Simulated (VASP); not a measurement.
C, 4 atoms in the cell. Symmetry: Cmme, No. 67, orthorhombic system. Conventional cell: a = 2.409 Å, b = 4.173 Å, c = 8.707 Å, α = 90.00°, β = 90.00°, γ = 90.00°. C (site symmetry m) has 3 C at 1.39 Å within 1.9 Å.  This cell differs from its parent crystal: normal strain along x -0.0233, normal strain along y -0.0233.

- Program: VASP 6.6.1
- Task: single point
- Functional: PBE
- Potentials or basis: VASP PAW PBE potentials, release 64 (C)
- Cutoff: 520 eV
- k mesh: 18 × 18 × 6
- Occupations: gaussian, width 0.15 eV
- Spin: no spin polarisation
- Dipole correction: no
- Further INCAR settings: ALGO = Fast; EDIFF = 1e-07; NBANDS = 16

Potentials or basis: VASP PAW PBE potentials, release 64 (C).

Launch:

```console
$ cat potpaw_PBE.64/C/POTCAR > POTCAR
$ mpirun -np 1 vasp_std > vasp.out
```

Hardware: 1 thread of Oxide Virtual Turin-like Processor, on a shared host.

Task: Estimate the wall time of this run.

Result: It took 7.5 min on 1 thread of Oxide Virtual Turin-like Processor (shared host), peak memory 0.26 GiB. Counts: scf iterations 20, k points 364.
